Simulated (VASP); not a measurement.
# C (I4_1/amd) in VASP: notebook

Runs on C. Level: LDA. Tasks: single point, relaxation of the atoms.

Program: VASP 6.6.1. These are calculated values, not measurements. Logs are shortened: lines on timing, memory, paths and dates and some standing lists are left out, and cuts for length are marked.

## (1) The cell of the first run

It takes space group I4_1/amd (No. 141, tetragonal). The conventional cell has a = 2.472 Å, b = 2.472 Å, c = 3.541 Å, α = 90.00°, β = 90.00°, γ = 90.00°. Within 2.0 Å of C (site symmetry -4m2) lie 4 C at 1.52 Å.

## (2) Single point, LDA

INCAR reads:

```
SYSTEM = C
PREC = Accurate
ENCUT = 600
EDIFF = 1E-6
ISMEAR = 0
SIGMA = 0.01
LREAL = .False.
LASPH = .True.
NELM = 120
ALGO = Normal
ISIF = 2
LWAVE = .False.
LCHARG = .False.
NBANDS = 11
GGA_COMPAT = .False.
```

KPOINTS reads:

```
regular mesh
0
Gamma
  10 10 10
  0 0 0
```

POSCAR reads:

```
C
1.0
    0.0000000000      1.7480899694      1.7705200701
    1.7480899694      0.0000000000      1.7705200701
    1.7480899694      1.7480899694      0.0000000000
C
2
Direct
    0.0000000000      0.0000000000      0.0000000000
    0.2500000000      0.2500000000      0.2500000000
```

Potentials or basis: VASP PAW LDA potentials, release 64 (C).

Launch:

```bash
$ cat potpaw_LDA.64/C/POTCAR > POTCAR
$ mpirun -np 1 vasp_std > vasp.out
```

OUTCAR:

```text
SYSTEM = C
   PREC = Accurate
   ENCUT = 600
   EDIFF = 1E-6
   ISMEAR = 0
   LREAL = .False.
   LASPH = .True.
   NELM = 120
   ISIF = 2

 ion  position               nearest neighbor table
   1  0.000  0.000  0.000-   2 1.52   2 1.52   2 1.52   2 1.52
   2  0.250  0.250  0.250-   1 1.52   1 1.52   1 1.52   1 1.52

  LATTYP: Found a body centered tetragonal cell.
 ALAT       =     2.4721725430
 C/A-ratio  =     1.4323596265

  Lattice vectors:

 A1 = (  -1.7480899694,   0.0000000000,   1.7705200701)
 A2 = (   1.7480899694,   0.0000000000,   1.7705200701)
 A3 = (   0.0000000000,   1.7480899694,  -1.7705200701)

Analysis of symmetry for initial positions (statically):
=====================================================================
 Subroutine PRICEL returns:
 Original cell was already a primitive cell.

 Routine SETGRP: Setting up the symmetry group for a
 body centered tetragonal supercell.

 Subroutine GETGRP returns: Found 16 space group operations
 (whereof  8 operations were pure point group operations)
 out of a pool of 16 trial point group operations.

The static configuration has the point symmetry D_2d.
 The point group associated with its full space group is D_4h.

Analysis of symmetry for dynamics (positions and initial velocities):
=====================================================================
 Subroutine PRICEL returns:
 Original cell was already a primitive cell.

 Routine SETGRP: Setting up the symmetry group for a
 body centered tetragonal supercell.

 Subroutine GETGRP returns: Found 16 space group operations
 (whereof  8 operations were pure point group operations)
 out of a pool of 16 trial point group operations.

The dynamic configuration has the point symmetry D_2d.
 The point group associated with its full space group is D_4h.

 Subroutine INISYM returns: Found 16 space group operations
 (whereof  8 operations are pure point group operations),
 and found     1 'primitive' translations

----------------------------------------------------------------------------------------

                                     Primitive cell

  volume of cell :      10.8208

  direct lattice vectors                    reciprocal lattice vectors
     0.000000000  1.748089969  1.770520070    -0.286026468  0.286026468  0.282402899
     1.748089969  0.000000000  1.770520070     0.286026468 -0.286026468  0.282402899
     1.748089969  1.748089969  0.000000000     0.286026468  0.286026468 -0.282402899

  length of vectors
     2.488083572  2.488083572  2.472172543     0.493329178  0.493329178  0.493329178

  position of ions in fractional coordinates (direct lattice)
     0.000000000  0.000000000  0.000000000
[... 89 lines left out ...]
   NELECT =       8.0000    total number of electrons
   NUPDOWN=      -1.0000    fix difference up-down
   EMIN   =  10.00;   EMAX   =-10.00  energy-range for DOS
   EFERMI =   0.00;   METHOD = LEGACY
   ISMEAR =     0;   SIGMA  =   0.01  broadening in eV -4-tet -1-fermi 0-gaus
   EFERMI_NEDOS =   21; number of points for ismear=-14 and -15
   IALGO  =     38    algorithm
   IMIX   =      4    mixing-type and parameters
     AMIX     =   0.40;   BMIX     =  1.00
     AMIX_MAG =   1.60;   BMIX_MAG =  1.00
  volume/ion in A,a.u.               =       5.41        36.51
  Fermi-wavevector in a.u.,A,eV,Ry     =   1.480308  2.797376 29.814598  2.191311
  Thomas-Fermi vector in A             =   2.594358
   LORBIT       =      0    0 simple, 1 ext, 2 COOP (PROOUT), +10 PAW based schemes
   GGA     = CA    functional components
   LHFCALC =     F    Hartree Fock is set to
   AEXX    =    0.0000 exact exchange contribution
   IVDW    =     0    specifies the selected vdW correction
   LEPSILON=     F    determine dielectric tensor
   LRPA    =     F    only Hartree local field effects (RPA)
 non-spin polarized calculation
 Gauss-broadening in eV      SIGMA  =   0.01
  energy-cutoff  :      600.00
  volume of cell :       10.82
 maximum number of plane-waves:       371
   NGX =  9   NGY =  9   NGZ =  9

 number of electron       7.9999998 magnetization

 Free energy of the ion-electron system (eV)
  ---------------------------------------------------
  ext. energy  EPLUGINS =         0.00000000
  ---------------------------------------------------
  free energy    TOTEN  =       -20.24127779 eV

  energy without entropy =      -20.24127779  energy(sigma->0) =      -20.24127779

 E-fermi :  10.6514     XC(G=0): -13.7294

 val. band max:       10.4920910270   @ k =   0.0000   0.0000   0.0000
 cond. band min:      14.5666896265   @ k =   0.4000   0.0000   0.4000
 fundamental gap:      4.0745985995
 Fermi energy:        10.6513981779

 k-point     1 :       0.0000    0.0000    0.0000
  band No.  band energies     occupation
      1     -11.5320      2.00000
      2      10.2906      2.00000
      3      10.4921      2.00000
      4      10.4921      2.00000
      5      16.0497      0.00000
      6      16.0497      0.00000
      7      16.2083      0.00000
      8      25.0719      0.00000
      9      30.0621      0.00000
     10      37.2161      0.00000
     11      37.8605      0.00000
[... 309 lines left out ...]
 k-point    24 :       0.4000    0.3000    0.0000
  band No.  band energies     occupation
      1      -6.8642      2.00000
      2       2.2337      2.00000
      3       4.2125      2.00000
      4       4.9460      2.00000
      5      15.5204      0.00000
      6      18.6896      0.00000
      7      24.9071      0.00000
      8      25.0135      0.00000
      9      32.7751      0.00000
     10      33.5601      0.00000
     11      41.9798      0.00000

 [... further k-points ...]

------------------------ aborting loop because EDIFF is reached ----------------------------------------

  FORCE on cell =-STRESS in cart. coord.  units (eV):
  Direction    XX          YY          ZZ          XY          YZ          ZX
  --------------------------------------------------------------------------------------
  -------------------------------------------------------------------------------------
  Total        0.9174082      0.9174082      0.0688198      0.0000000     -0.0000000     -0.0000000
  in kB      135.8359650    135.8359650     10.1898035      0.0000000     -0.0000000     -0.0000000
  external PRESSURE =      93.9539111 kB  Pullay stress =       0.0000000 kB

 VOLUME and BASIS-vectors are now :
 -----------------------------------------------------------------------------
  energy-cutoff  :      600.00
  volume of cell :       10.82
      direct lattice vectors                 reciprocal lattice vectors
     0.000000000  1.748089969  1.770520070    -0.286026468  0.286026468  0.282402899
     1.748089969  0.000000000  1.770520070     0.286026468 -0.286026468  0.282402899
     1.748089969  1.748089969  0.000000000     0.286026468  0.286026468 -0.282402899

 POSITION                                       TOTAL-FORCE (eV/Angst)
 -----------------------------------------------------------------------------------
      0.00000      0.00000      0.00000         0.000000      0.000000     -0.000000
      0.87404      0.87404      0.88526         0.000000      0.000000      0.000000
 -----------------------------------------------------------------------------------
    total drift:                                0.000000      0.000000      0.000000

  FREE ENERGIE OF THE ION-ELECTRON SYSTEM (eV)
  ---------------------------------------------------
  free  energy   TOTEN  =       -20.2412777900 eV

  energy  without entropy=      -20.2412777900  energy(sigma->0) =      -20.24127779
```

OSZICAR:

```text
N       E                     dE             d eps       ncg     rms          rms(c)
DAV:   1     0.146777934902E-01    0.14678E-01   -0.53647E+03  2268   0.814E+02
DAV:   2    -0.207342965856E+02   -0.20749E+02   -0.20018E+02  2943   0.132E+02
DAV:   3    -0.211481679727E+02   -0.41387E+00   -0.41292E+00  2647   0.147E+01
DAV:   4    -0.211489143036E+02   -0.74633E-03   -0.74632E-03  2414   0.769E-01
DAV:   5    -0.211489153033E+02   -0.99969E-06   -0.99969E-06  2568   0.269E-02    0.602E+00
DAV:   6    -0.204751169868E+02    0.67380E+00   -0.36110E-01  2307   0.421E+00    0.349E+00
DAV:   7    -0.202413544122E+02    0.23376E+00   -0.42687E-01  2432   0.459E+00    0.776E-01
DAV:   8    -0.202412930699E+02    0.61342E-04   -0.10314E-02  2367   0.849E-01    0.297E-02
DAV:   9    -0.202412763051E+02    0.16765E-04   -0.39191E-05  2517   0.492E-02    0.209E-02
DAV:  10    -0.202412778614E+02   -0.15563E-05   -0.22353E-06  2449   0.126E-02    0.501E-03
DAV:  11    -0.202412777900E+02    0.71413E-07   -0.90168E-08  1248   0.231E-03
   1 F= -.20241278E+02 E0= -.20241278E+02  d E =-.681557-115
```

stdout:

```text
POSCAR found type information on POSCAR C
 POSCAR found :  1 types and       2 ions
 scaLAPACK will be used
 LDA part: xc-table for (Slater(with rela. corr.)+CA(PZ))
 , standard interpolation
 POSCAR, INCAR and KPOINTS ok, starting setup
 FFT: planning ... GRIDC
 FFT: planning ... GRID_SOFT
 FFT: planning ... GRID
 WAVECAR not read
 entering main loop
```

Wall time 8.9 s (1 thread of Intel Xeon 8481C, shared host); peak memory 0.12 GiB.

What came out:

```
Free energy            : -20.2413 eV
Pressure               : 9.4 GPa
Band gap on the k mesh : 4.07 eV (least direct gap 5.56 eV)
```

Levels at points of the mesh, in eV from the valence-band top:
```tsv
k point	band 1	band 2	band 3	band 4	band 5	band 6	band 7	band 8	band 9
(0.00, 0.00, 0.00)	-22.02	-0.20	0.00	0.00	5.56	5.56	5.72	14.58	19.57
(0.50, 0.00, 0.00)	-15.91	-13.96	-3.10	-2.86	8.41	8.58	9.65	15.77	22.14
(0.50, 0.50, 0.00)	-13.15	-13.15	-6.51	-6.51	4.95	4.95	17.24	17.24	23.62
(0.50, 0.00, 0.50)	-12.94	-12.94	-6.71	-6.71	4.64	4.64	17.29	17.29	23.81
```

Caveat: the stress differs along the axes, from 1 to 14 GPa. A k mesh can miss the band edges.

## (3) Single point, LDA (strained cell)

INCAR reads:

```
SYSTEM = C
  ALGO = Normal
  EDIFF = 1E-6
  ENCUT = 600
  GGA = CA
  GGA_COMPAT = .FALSE.
  ISIF = 2
  ISMEAR = 0
  LASPH = .TRUE.
  LCHARG = .FALSE.
  LREAL = .FALSE.
  LWAVE = .FALSE.
  NBANDS = 11
  NELM = 120
  PREC = Accurate
  SIGMA = 0.02
```

KPOINTS reads:

```
k-points
0
G
  10 10 10
  0 0 0
```

POSCAR reads:

```
C
1.0
    0.0000000000      1.7480899694      1.7706849890
    1.7480899694      0.0000000000      1.7706849890
    1.7480899694      1.7480899694      0.0000000000
C
2
Direct
    0.0000000000      0.0000000000      0.0000000000
    0.2500000000      0.2500000000      0.2500000000
```

Potentials or basis: VASP PAW LDA potentials, release 64 (C).

Launch:

```bash
$ cat potpaw_LDA.64/C/POTCAR > POTCAR
$ mpirun -np 1 vasp_std > vasp.out
```

Wall time 12 s (1 thread of Intel Xeon (Emerald Rapids), shared host); peak memory 0.12 GiB.

The run converged. Its results:

```yaml
Free_energy: -20.2413 eV
Pressure: 9.3 GPa
Band_gap_on_the_k_mesh: 4.07 eV (least direct gap 5.56 eV)
```

Stress tensor (GPa, compression positive):
```
13.57  0.00  0.00
 0.00 13.57  0.00
 0.00  0.00  0.91
```

Levels at points of the mesh, in eV from the valence-band top:
```csv
k point,band 1,band 2,band 3,band 4,band 5,band 6,band 7,band 8
"(0.00, 0.00, 0.00)",-22.02,-0.20,0.00,0.00,5.56,5.56,5.72,14.58
"(0.50, 0.00, 0.00)",-15.91,-13.96,-3.10,-2.86,8.40,8.58,9.65,15.77
"(0.50, 0.50, 0.00)",-13.15,-13.15,-6.51,-6.51,4.95,4.95,17.23,17.23
"(0.50, 0.00, 0.50)",-12.94,-12.94,-6.71,-6.71,4.64,4.64,17.29,17.29
```

Caveat: the cell differs from its parent crystal (strained cell); the stress differs along the axes, from 1 to 14 GPa. A k mesh can miss the band edges.

(Part 1 of 2 ends here.)
